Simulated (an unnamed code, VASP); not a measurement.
One calculation of TiAl3, two programs

The input INCAR:

```
PREC = Accurate
ENCUT = 600
EDIFF = 1E-6
ISMEAR = 0
SIGMA = 0.1
LREAL = False
LASPH = True
NELM = 100
ALGO = Normal
ISIF = 3
LWAVE = False
LCHARG = False
GGA = PE
IBRION = 2
NSW = 90
EDIFFG = -0.04
```

The input KPOINTS:

```
regular mesh
0
Gamma
  6 6 2
```

The input POSCAR:

```
TiAl3
1.0
    2.9198948800      0.0000000000      0.0000000000
   -1.4599474400      2.5287031400      0.0000000000
    0.0000000000      0.0000000000     14.0491837800
Ti Al
2 6
Direct
    0.0000000000      0.0000000000      0.0000000000
    0.0000000000      0.0000000000      0.5000000000
    0.3333333300      0.6666666700      0.0888872600
    0.6666666700      0.3333333300      0.5888872600
    0.3333333300      0.6666666700      0.4111127400
    0.6666666700      0.3333333300      0.9111127400
    0.3333333300      0.6666666700      0.7500000000
    0.6666666700      0.3333333300      0.2500000000
```

Input for the unnamed code:

```yaml
crystal:
  lattice:
    - [2.91989488, 0.0, 0.0]
    - [-1.45994744, 2.52870314, 0.0]
    - [0.0, 0.0, 14.04918378]
  atoms:
    - { symbol: Ti, position: [0.0, 0.0, 0.0] }
    - { symbol: Ti, position: [0.0, 0.0, 0.5] }
    - { symbol: Al, position: [0.33333333, 0.66666667, 0.08888726] }
    - { symbol: Al, position: [0.66666667, 0.33333333, 0.58888726] }
    - { symbol: Al, position: [0.33333333, 0.66666667, 0.41111274] }
    - { symbol: Al, position: [0.66666667, 0.33333333, 0.91111274] }
    - { symbol: Al, position: [0.33333333, 0.66666667, 0.75] }
    - { symbol: Al, position: [0.66666667, 0.33333333, 0.25] }
basis:
  ecutwfc: 420
kpoints:
  mp_grid: { grid: [6, 6, 2] }
hamiltonian:
  xc: pbe
scf:
  occupations: { method: gaussian, width: 0.1 }
  lower_state_search: "off"
output:
  forces: true
  stress: true
  eigenvalues: true
relax:
  adjacent_minimum: "off"
  f_tol: 0.04
  max_steps: 70
  cell: { stress_tol: 0.4 }
```

Change from the starting cell: species swapped into the Co3H type (P6_3/mmc, No. 194).

Alike in both runs: task relaxation of cell and atoms; functional PBE; k mesh 6 × 6 × 2; occupations gaussian, width 0.1 eV; no spin polarisation.

|  | VASP | unnamed code |
| --- | --- | --- |
| version | VASP 6.6.1 | unnamed code |
| potentials or method | VASP PAW PBE potentials, release 64 (Ti_sv, Al), cutoff 600 eV | scalar-relativistic, plane waves, PAW |
| valence electrons in the cell | 42 | 42 |

|  | VASP | unnamed code | unnamed code less VASP |
| --- | --- | --- | --- |
| gap on the k mesh at the Fermi level, each at its own relaxed structure (eV) | none | none | - |
| relaxed volume (Å³/atom) | 16.71 | 16.73 | +0.018 |
| relaxed cell length with the largest relative difference (Å) | 18.293 | 18.313 | +0.0197 |

A gap of «none» marks a metal or a gap that the smearing closes.

The k mesh is coarse, so the values compare programs but aren't converged. Noted on VASP's run: the volume moved by over 15 %.

How long it took:

|  | unnamed code | VASP |
| --- | --- | --- |
| wall time | 16 s | not given |
| run on | 1 thread | 1 core |
| processor | AMD EPYC 9R45 (Zen 5) | Intel Xeon 6975P-C |
| launch command | `dft run input.yaml --threads 1 --pin off --max-ram 2560MiB --backend cpu --events-out ev --progress --plain --runs-dir out` | `mpirun -np 1 vasp_std > vasp.out` |

Each time is that of a single run on a shared host, so it is rough. The unnamed code's time covers its whole relaxation, of 12 steps. The unnamed code was a development build.
